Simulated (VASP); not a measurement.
# Na (Im-3m) in VASP: further runs, part 2 of 2

VASP 6.6.1.

**4. Electric field gradients, PBE (volume scaled by 1.025)**

INCAR

```
PREC = Accurate
ENCUT = 520
EDIFF = 1E-8
ISMEAR = -1
SIGMA = 0.08
LREAL = False
LASPH = True
NELM = 100
ALGO = Normal
ISIF = 2
LWAVE = False
LCHARG = False
GGA = PE
LEFG = True
NBANDS = 10
```

KPOINTS

```
Automatic mesh
0
Gamma
  13 13 13
```

POSCAR

```
Na
1.0
   -2.1147713941      2.1147713941      2.1147713941
    2.1147713941     -2.1147713941      2.1147713941
    2.1147713941      2.1147713941     -2.1147713941
Na
1
Direct
    0.0000000000      0.0000000000      0.0000000000
```

Potentials or basis: VASP PAW PBE potentials, release 64 (Na_pv).

Command:

```bash
> cat potpaw_PBE.64/Na_pv/POTCAR > POTCAR
> mpirun -np 1 vasp_std > vasp.out
```

OUTCAR:

```text
PREC = Accurate
   ENCUT = 520
   EDIFF = 1E-8
   ISMEAR = -1
   LREAL = False
   LASPH = True
   NELM = 100
   ISIF = 2
   GGA = PE

 ion  position               nearest neighbor table
   1  0.000  0.000  0.000-

  LATTYP: Found a body centered cubic cell.
 ALAT       =     4.2295427882

  Lattice vectors:

 A1 = (  -2.1147713941,   2.1147713941,   2.1147713941)
[... 518 lines left out ...]
    total drift:                               -0.000000     -0.000000     -0.000000

  FREE ENERGIE OF THE ION-ELECTRON SYSTEM (eV)
  ---------------------------------------------------
  free  energy   TOTEN  =        -1.3151692539 eV

  energy  without entropy=       -1.3044391865  energy(sigma->0) =       -1.30980422

 Electric field gradients (V/A^2)
---------------------------------------------------------------------
 ion       V_xx      V_yy      V_zz      V_xy      V_xz      V_yz
---------------------------------------------------------------------
   1       0.000    -0.000    -0.000    -0.004    -0.004    -0.004
---------------------------------------------------------------------

 Electric field gradients after diagonalization (V/A^2)
 (convention: |V_zz| > |V_xx| > |V_yy|)
----------------------------------------------------------------------
 ion       V_xx      V_yy      V_zz     asymmetry (V_yy - V_xx)/ V_zz
----------------------------------------------------------------------
   1       0.004     0.004    -0.008       0.000
----------------------------------------------------------------------

           NMR quadrupolar parameters

 Cq : quadrupolar parameter    Cq=e*Q*V_zz/h
 eta: asymmetry parameters     (V_yy - V_xx)/ V_zz
 Q  : nuclear electric quadrupole moment in mb (millibarn)
----------------------------------------------------------------------
 ion       Cq(MHz)       eta       Q (mb)
----------------------------------------------------------------------
   1      -0.000       0.000       1.000
----------------------------------------------------------------------
```

OSZICAR:

```text
N       E                     dE             d eps       ncg     rms          rms(c)
DAV:   1     0.275043569690E+02    0.27504E+02   -0.37695E+03  1684   0.578E+02
DAV:   2    -0.738428123533E+00   -0.28243E+02   -0.28106E+02  1726   0.146E+02
DAV:   3    -0.131088661354E+01   -0.57246E+00   -0.57206E+00  2024   0.227E+01
DAV:   4    -0.131568523374E+01   -0.47986E-02   -0.47983E-02  1994   0.209E+00
DAV:   5    -0.131575258674E+01   -0.67353E-04   -0.67353E-04  1962   0.245E-01    0.204E-01
DAV:   6    -0.131541183350E+01    0.34075E-03   -0.48312E-04  1976   0.263E-01    0.137E-01
DAV:   7    -0.131517647943E+01    0.23535E-03   -0.99687E-04  1892   0.314E-01    0.158E-02
DAV:   8    -0.131516900690E+01    0.74725E-05   -0.46259E-05  2054   0.112E-01    0.229E-03
DAV:   9    -0.131516926143E+01   -0.25453E-06   -0.22700E-07  1966   0.470E-03    0.104E-03
DAV:  10    -0.131516925387E+01    0.75602E-08   -0.53647E-08  1916   0.210E-03
   1 F= -.13151693E+01 E0= -.13098042E+01  d E =-.107301E-01
```

stdout:

```text
POSCAR found type information on POSCAR Na
 POSCAR found :  1 types and       1 ions
 scaLAPACK will be used
 LDA part: xc-table for (Slater+PW92), standard interpolation
 POSCAR, INCAR and KPOINTS ok, starting setup
 FFT: planning ... GRIDC
 FFT: planning ... GRID_SOFT
 FFT: planning ... GRID
 WAVECAR not read
 entering main loop
ion   1
```

Run time: 7.9 s. Hardware: 1 thread of Intel Xeon 6975P-C (Granite Rapids), shared host; peak memory 0.16 GiB.

Results:

```yaml
Free_energy: -1.3152 eV
Pressure: -0.2 GPa
```

Caveat: without QUAD_EFG the Cq values of the log hold for a quadrupole moment of 1 mb, not for the nuclei.

**5. Electric field gradients, PBE (volume scaled by 1.05)**

INCAR

```
ALGO = Normal ; EDIFF = 1E-8
ENCUT = 520 ; GGA = PE
ISIF = 2 ; ISMEAR = -1
LASPH = True ; LCHARG = False
LEFG = True ; LREAL = False
LWAVE = False ; NBANDS = 10
NELM = 100 ; PREC = Accurate
SIGMA = 0.08
```

KPOINTS

```
k-points
0
Gamma
  13 13 13
```

POSCAR

```
Na
1.0
   -2.1318267387      2.1318267387      2.1318267387
    2.1318267387     -2.1318267387      2.1318267387
    2.1318267387      2.1318267387     -2.1318267387
Na
1
Direct
    0.0000000000      0.0000000000      0.0000000000
```

Potentials or basis: VASP PAW PBE potentials, release 64 (Na_pv).

Command:

```bash
> cat potpaw_PBE.64/Na_pv/POTCAR > POTCAR
> mpirun -np 1 vasp_std > vasp.out
```

OUTCAR:

```text
EDIFF = 1E-8
   ENCUT = 520
   GGA = PE
   ISIF = 2
   ISMEAR = -1
   LASPH = True
   LREAL = False
   NELM = 100
   PREC = Accurate

 ion  position               nearest neighbor table
   1  0.000  0.000  0.000-

  LATTYP: Found a body centered cubic cell.
 ALAT       =     4.2636534774

  Lattice vectors:

 A1 = (  -2.1318267387,   2.1318267387,   2.1318267387)
[... 518 lines left out ...]
    total drift:                               -0.000000     -0.000000     -0.000000

  FREE ENERGIE OF THE ION-ELECTRON SYSTEM (eV)
  ---------------------------------------------------
  free  energy   TOTEN  =        -1.3137796959 eV

  energy  without entropy=       -1.3029164932  energy(sigma->0) =       -1.30834809

 Electric field gradients (V/A^2)
---------------------------------------------------------------------
 ion       V_xx      V_yy      V_zz      V_xy      V_xz      V_yz
---------------------------------------------------------------------
   1       0.000     0.000    -0.000    -0.002    -0.002    -0.002
---------------------------------------------------------------------

 Electric field gradients after diagonalization (V/A^2)
 (convention: |V_zz| > |V_xx| > |V_yy|)
----------------------------------------------------------------------
 ion       V_xx      V_yy      V_zz     asymmetry (V_yy - V_xx)/ V_zz
----------------------------------------------------------------------
   1       0.002     0.002    -0.005       0.000
----------------------------------------------------------------------

           NMR quadrupolar parameters

 Cq : quadrupolar parameter    Cq=e*Q*V_zz/h
 eta: asymmetry parameters     (V_yy - V_xx)/ V_zz
 Q  : nuclear electric quadrupole moment in mb (millibarn)
----------------------------------------------------------------------
 ion       Cq(MHz)       eta       Q (mb)
----------------------------------------------------------------------
   1      -0.000       0.000       1.000
----------------------------------------------------------------------
```

OSZICAR:

```text
N       E                     dE             d eps       ncg     rms          rms(c)
DAV:   1     0.280189785708E+02    0.28019E+02   -0.37361E+03  1688   0.585E+02
DAV:   2    -0.664552689542E+00   -0.28684E+02   -0.28559E+02  1714   0.152E+02
DAV:   3    -0.130863210521E+01   -0.64408E+00   -0.64364E+00  2036   0.246E+01
DAV:   4    -0.131419833842E+01   -0.55662E-02   -0.55659E-02  2016   0.222E+00
DAV:   5    -0.131427280557E+01   -0.74467E-04   -0.74467E-04  1936   0.251E-01    0.203E-01
DAV:   6    -0.131398535551E+01    0.28745E-03   -0.48389E-04  1966   0.263E-01    0.137E-01
DAV:   7    -0.131378721109E+01    0.19814E-03   -0.10029E-03  1880   0.315E-01    0.157E-02
DAV:   8    -0.131377935096E+01    0.78601E-05   -0.46832E-05  2084   0.112E-01    0.235E-03
DAV:   9    -0.131377966603E+01   -0.31507E-06   -0.24339E-07  1940   0.503E-03    0.107E-03
DAV:  10    -0.131377970037E+01   -0.34341E-07   -0.54293E-08  1936   0.201E-03    0.128E-04
DAV:  11    -0.131377969591E+01    0.44558E-08   -0.11785E-09  1110   0.326E-04
   1 F= -.13137797E+01 E0= -.13083481E+01  d E =-.108632E-01
```

It took 8.6 s on 1 thread of Intel Xeon 6975P-C (Granite Rapids), shared host; peak memory 0.16 GiB.

What came out:

* Free energy: -1.3138 eV
* Pressure: -0.3 GPa

Caveat: without QUAD_EFG the Cq values of the log hold for a quadrupole moment of 1 mb, not for the nuclei.

**6. Electric field gradients, PBE (volume scaled by 1.05)**

INCAR

```
SYSTEM = Na
  PREC = Accurate
  ENCUT = 520
  EDIFF = 1E-8
  ISMEAR = -1
  SIGMA = 0.08
  LREAL = .False.
  LASPH = .True.
  NELM = 100
  ALGO = Normal
  ISIF = 2
  LWAVE = .False.
  LCHARG = .False.
  GGA = PE
  LEFG = .True.
  NBANDS = 10
```

KPOINTS

```
regular mesh
0
Gamma
  13 13 13
  0 0 0
```

POSCAR is that of step 5.

Potentials or basis: VASP PAW PBE potentials, release 64 (Na_pv).

Command:

```bash
> cat potpaw_PBE.64/Na_pv/POTCAR > POTCAR
> mpirun -np 1 vasp_std > vasp.out
```

OUTCAR:

```text
SYSTEM = Na
   PREC = Accurate
   ENCUT = 520
   EDIFF = 1E-8
   ISMEAR = -1
   LREAL = .False.
   LASPH = .True.
   NELM = 100
   ISIF = 2
   GGA = PE

 ion  position               nearest neighbor table
   1  0.000  0.000  0.000-

  LATTYP: Found a body centered cubic cell.
 ALAT       =     4.2636534774

  Lattice vectors:

 A1 = (  -2.1318267387,   2.1318267387,   2.1318267387)
 A2 = (   2.1318267387,  -2.1318267387,   2.1318267387)
 A3 = (   2.1318267387,   2.1318267387,  -2.1318267387)

[... 515 lines left out ...]
    total drift:                               -0.000000     -0.000000     -0.000000

  FREE ENERGIE OF THE ION-ELECTRON SYSTEM (eV)
  ---------------------------------------------------
  free  energy   TOTEN  =        -1.3137796959 eV

  energy  without entropy=       -1.3029164932  energy(sigma->0) =       -1.30834809

 Electric field gradients (V/A^2)
---------------------------------------------------------------------
 ion       V_xx      V_yy      V_zz      V_xy      V_xz      V_yz
---------------------------------------------------------------------
   1       0.000     0.000    -0.000    -0.002    -0.002    -0.002
---------------------------------------------------------------------

 Electric field gradients after diagonalization (V/A^2)
 (convention: |V_zz| > |V_xx| > |V_yy|)
----------------------------------------------------------------------
 ion       V_xx      V_yy      V_zz     asymmetry (V_yy - V_xx)/ V_zz
----------------------------------------------------------------------
   1       0.002     0.002    -0.005       0.000
----------------------------------------------------------------------

           NMR quadrupolar parameters

 Cq : quadrupolar parameter    Cq=e*Q*V_zz/h
 eta: asymmetry parameters     (V_yy - V_xx)/ V_zz
 Q  : nuclear electric quadrupole moment in mb (millibarn)
----------------------------------------------------------------------
 ion       Cq(MHz)       eta       Q (mb)
----------------------------------------------------------------------
   1      -0.000       0.000       1.000
----------------------------------------------------------------------
```

It took 8.5 s on 1 thread of Intel Xeon 6975P-C (Granite Rapids), shared host; peak memory 0.16 GiB.

What came out:

```
Free energy : -1.3138 eV
Pressure    : -0.3 GPa
```

Caveat: without QUAD_EFG the Cq values of the log hold for a quadrupole moment of 1 mb, not for the nuclei.

**7. Overview**

| cell | gap on the mesh (eV) | pressure (GPa) |
| --- | --- | --- |
| a = 3.602 Å, angles 109.5°, 1 atom | none | 0.2 |
| a = 3.633 Å, angles 109.5°, 1 atom | none | 0.0 |
| a = 3.663 Å, angles 109.5°, 1 atom | none | -0.2 |
| a = 3.692 Å, angles 109.5°, 1 atom | none | -0.3 |

Alike in all rows: task electric field gradients; level PBE; potentials or basis VASP PAW PBE potentials, release 64 (Na_pv); no spin polarisation; k mesh 13 × 13 × 13; cutoff (eV) 520; smearing fermi-dirac 0.08 eV.

Total energies depend on the potentials used, so only differences within one code and one set of settings carry meaning.
